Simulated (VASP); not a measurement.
# Zn (P6_3/mmc) in VASP: single point with PBEsol

Aim: the single point of Zn with PBEsol.

All numbers are computed with VASP 6.6.1; they aren't measurements. Logs are shortened: lines on timing, memory, paths and dates and some standing lists are left out, and cuts for length are marked.

## 1. The cell of the first run

It takes space group P6_3/mmc (No. 194, hexagonal). Conventional cell: a = 2.633 Å, b = 2.633 Å, c = 5.018 Å, α = 90.00°, β = 90.00°, γ = 120.00°. Within 3.5 Å of Zn (site symmetry -6m2) lie 12 Zn at 2.63 to 2.93 Å.

## 2. Single point, PBEsol

Input file INCAR:

```
  PREC = Accurate
  ENCUT = 500
  EDIFF = 1E-6
  ISMEAR = 0
  SIGMA = 0.1
  LREAL = False
  LASPH = True
  NELM = 120
  ALGO = Normal
  ISIF = 2
  LWAVE = False
  LCHARG = False
  GGA = PS
  NBANDS = 19
  GGA_COMPAT = False
```

Input file KPOINTS:

```
Automatic mesh
0
Gamma
  6 6 4
```

Input file POSCAR:

```
Zn
1.0
    2.6333816175      0.0000000000      0.0000000000
   -1.3166908087      2.2805753786      0.0000000000
    0.0000000000      0.0000000000      5.0180115837
Zn
2
Direct
    0.3333333333      0.6666666667      0.2500000000
    0.6666666667      0.3333333333      0.7500000000
```

Potentials or basis: VASP PAW PBE potentials, release 64 (Zn).

Run with:

```
$ cat potpaw_PBE.64/Zn/POTCAR > POTCAR
$ mpirun -np 1 vasp_std > vasp.out
```

OUTCAR:

```text
PREC = Accurate
   ENCUT = 500
   EDIFF = 1E-6
   ISMEAR = 0
   LREAL = False
   LASPH = True
   NELM = 120
   ISIF = 2
   GGA = PS

 ion  position               nearest neighbor table
   1  0.333  0.667  0.250-   2 2.93   2 2.93   2 2.93   2 2.93   2 2.93   2 2.93
   2  0.667  0.333  0.750-   1 2.93   1 2.93   1 2.93   1 2.93   1 2.93   1 2.93

  LATTYP: Found a hexagonal cell.
 ALAT       =     2.6333816175
 C/A-ratio  =     1.9055390796

  Lattice vectors:

 A1 = (   2.6333816175,   0.0000000000,   0.0000000000)
 A2 = (  -1.3166908087,   2.2805753786,   0.0000000000)
 A3 = (   0.0000000000,   0.0000000000,   5.0180115837)

Analysis of symmetry for initial positions (statically):
=====================================================================
 Subroutine PRICEL returns:
 Original cell was already a primitive cell.

 Routine SETGRP: Setting up the symmetry group for a
 hexagonal supercell.

 Subroutine GETGRP returns: Found 24 space group operations
 (whereof 12 operations were pure point group operations)
 out of a pool of 24 trial point group operations.

The static configuration has the point symmetry D_3d.
 The point group associated with its full space group is D_6h.

Analysis of symmetry for dynamics (positions and initial velocities):
=====================================================================
 Subroutine PRICEL returns:
 Original cell was already a primitive cell.

 Routine SETGRP: Setting up the symmetry group for a
 hexagonal supercell.

 Subroutine GETGRP returns: Found 24 space group operations
 (whereof 12 operations were pure point group operations)
 out of a pool of 24 trial point group operations.

The dynamic configuration has the point symmetry D_3d.
 The point group associated with its full space group is D_6h.

 Subroutine INISYM returns: Found 24 space group operations
 (whereof 12 operations are pure point group operations),
 and found     1 'primitive' translations

----------------------------------------------------------------------------------------

                                     Primitive cell

  volume of cell :      30.1363
[... 76 lines left out ...]
   PREC   = accura    normal or accurate (medium, high low for compatibility)
   ISTART =      0    job   : 0-new  1-cont  2-samecut
   ICHARG =      2    charge: 1-file 2-atom 10-const
   ISPIN  =      1    spin polarized calculation?
   LNONCOLLINEAR =      F non collinear calculations
   LSORBIT =      F    spin-orbit coupling
   LASPH  =      T    aspherical Exc in radial PAW
   ENCUT  =  500.0 eV  36.75 Ry    6.06 a.u.   4.80  4.80  9.15*2*pi/ulx,y,z
   NELM   =    120;   NELMIN=  2; NELMDL= -5     # of ELM steps
   EDIFF  = 0.1E-05   stopping-criterion for ELM
   LREAL  =      F    real-space projection
   EDIFFG = 0.1E-04   stopping-criterion for IOM
   NSW    =      0    number of steps for IOM
   IBRION =     -1    ionic relax: 0-MD 1-quasi-New 2-CG
   NFREE  =      0    steps in history (QN), initial steepest desc. (CG)
   ISIF   =      2    stress and relaxation
   ISYM   =      2    0-nonsym 1-usesym 2-fastsym
   POTIM  = 0.5000    time-step for ionic-motion
   TEBEG  =    0.0;   TEEND  =   0.0 temperature during run
   PSTRESS=    0.0 pullay stress
   NELECT =      24.0000    total number of electrons
   NUPDOWN=      -1.0000    fix difference up-down
   EMIN   =  10.00;   EMAX   =-10.00  energy-range for DOS
   EFERMI =   0.00;   METHOD = LEGACY
   ISMEAR =     0;   SIGMA  =   0.10  broadening in eV -4-tet -1-fermi 0-gaus
   EFERMI_NEDOS =   21; number of points for ismear=-14 and -15
   IALGO  =     38    algorithm
   IMIX   =      4    mixing-type and parameters
     AMIX     =   0.40;   BMIX     =  1.00
     AMIX_MAG =   1.60;   BMIX_MAG =  1.00
  volume/ion in A,a.u.               =      15.07       101.68
  Fermi-wavevector in a.u.,A,eV,Ry     =   1.517453  2.867571 31.329645  2.302664
  Thomas-Fermi vector in A             =   2.626706
   LORBIT       =      0    0 simple, 1 ext, 2 COOP (PROOUT), +10 PAW based schemes
   GGA     = PS    functional components
   LHFCALC =     F    Hartree Fock is set to
   AEXX    =    0.0000 exact exchange contribution
   IVDW    =     0    specifies the selected vdW correction
   LEPSILON=     F    determine dielectric tensor
   LRPA    =     F    only Hartree local field effects (RPA)
 non-spin polarized calculation
 Gauss-broadening in eV      SIGMA  =   0.10
  energy-cutoff  :      500.00
  volume of cell :       30.14
 maximum number of plane-waves:       787
 NGX is ok and might be reduce to    20
   NGX =  9   NGY =  9   NGZ = 19

 number of electron      24.0000030 magnetization

 Free energy of the ion-electron system (eV)
  ---------------------------------------------------
  ext. energy  EPLUGINS =         0.00000000
  ---------------------------------------------------
  free energy    TOTEN  =        -3.10087284 eV

  energy without entropy =       -3.09571986  energy(sigma->0) =       -3.09829635

 E-fermi :   3.3052     XC(G=0): -11.7428

 val. band max:        3.2687513716   @ k =   0.3333   0.3333   0.0000
 cond. band min:       3.3079216189   @ k =   0.3333   0.0000   0.0000
 fundamental gap:      0.0391702472
 Fermi energy:         3.3051526538

 k-point     1 :       0.0000    0.0000    0.0000
  band No.  band energies     occupation
      1      -7.4977      2.00000
      2      -5.6837      2.00000
      3      -4.9330      2.00000
      4      -4.6846      2.00000
      5      -4.6846      2.00000
      6      -4.6395      2.00000
[... 439 lines left out ...]
      6      -4.6633      2.00000
[... 11 lines left out ...]
     18      14.7967      0.00000
     19      17.4003      0.00000

------------------------ aborting loop because EDIFF is reached ----------------------------------------

  FORCE on cell =-STRESS in cart. coord.  units (eV):
  Direction    XX          YY          ZZ          XY          YZ          ZX
  --------------------------------------------------------------------------------------
  -------------------------------------------------------------------------------------
  Total       -0.6480255     -0.6480255     -0.2488448     -0.0000000      0.0000000      0.0000000
  in kB      -34.4518712    -34.4518712    -13.2296802     -0.0000000      0.0000000      0.0000000
  external PRESSURE =     -27.3778075 kB  Pullay stress =       0.0000000 kB

 VOLUME and BASIS-vectors are now :
 -----------------------------------------------------------------------------
  energy-cutoff  :      500.00
  volume of cell :       30.14
      direct lattice vectors                 reciprocal lattice vectors
     2.633381617  0.000000000  0.000000000     0.379739873  0.219242918  0.000000000
    -1.316690809  2.280575379  0.000000000     0.000000000  0.438485835  0.000000000
     0.000000000  0.000000000  5.018011584     0.000000000  0.000000000  0.199282123

 POSITION                                       TOTAL-FORCE (eV/Angst)
 -----------------------------------------------------------------------------------
     -0.00000      1.52038      1.25450        -0.000000     -0.000000      0.000000
      1.31669      0.76019      3.76351         0.000000      0.000000      0.000000
 -----------------------------------------------------------------------------------
    total drift:                               -0.000000      0.000000      0.000000

  FREE ENERGIE OF THE ION-ELECTRON SYSTEM (eV)
  ---------------------------------------------------
  free  energy   TOTEN  =        -3.1008728417 eV

  energy  without entropy=       -3.0957198588  energy(sigma->0) =       -3.09829635
```

OSZICAR:

```text
N       E                     dE             d eps       ncg     rms          rms(c)
DAV:   1     0.108642103623E+03    0.10864E+03   -0.12043E+04   830   0.194E+03
DAV:   2     0.144102908378E+01   -0.10720E+03   -0.10321E+03   798   0.286E+02
DAV:   3    -0.336268847020E+01   -0.48037E+01   -0.47817E+01   916   0.667E+01
DAV:   4    -0.339346770539E+01   -0.30779E-01   -0.30771E-01   891   0.549E+00
DAV:   5    -0.339350410657E+01   -0.36401E-04   -0.36401E-04   886   0.168E-01    0.428E+00
DAV:   6    -0.312077370746E+01    0.27273E+00   -0.11146E+00   879   0.223E+01    0.314E+00
DAV:   7    -0.310742275480E+01    0.13351E-01   -0.40766E-02  1007   0.351E+00    0.165E+00
DAV:   8    -0.310090846521E+01    0.65143E-02   -0.20216E-03  1086   0.622E-01    0.534E-02
DAV:   9    -0.310086844435E+01    0.40021E-04   -0.21352E-04  1108   0.201E-01    0.333E-02
DAV:  10    -0.310087302943E+01   -0.45851E-05   -0.19680E-05   843   0.378E-02    0.301E-03
DAV:  11    -0.310087284171E+01    0.18771E-06   -0.63746E-07   492   0.137E-02
   1 F= -.31008728E+01 E0= -.30982964E+01  d E =-.515298E-02
```

It took 14 s on 1 thread of Intel Xeon 8259CL, shared host; peak memory 0.14 GiB.

What came out:

* Free energy: -3.1009 eV
* Pressure: -2.7 GPa
* Band gap on the k mesh: zero (bands 12 and 13 overlap by 4.38 eV)

Levels at points of the mesh, in eV from the Fermi level:
| k point | band 10 | band 11 | band 12 | band 13 | band 14 | band 15 |
| --- | --- | --- | --- | --- | --- | --- |
| (0.00, 0.00, 0.00) | -7.36 | -7.36 | -4.10 | -3.62 | 12.52 | 16.31 |
| (0.50, 0.00, 0.00) | -7.16 | -3.10 | -2.35 | 2.16 | 3.26 | 3.69 |
| (0.00, 0.00, 0.50) | -7.44 | -7.44 | -7.44 | 3.82 | 3.82 | 19.01 |
| (0.50, 0.00, 0.50) | -7.17 | -2.17 | -2.17 | -0.07 | -0.07 | 9.54 |

Caveat: the k points lie up to 0.46 Å⁻¹ apart, too coarse for converged energies and pressures of a metal; the PAW data sets were made with another functional, which shifts forces and pressure a little.
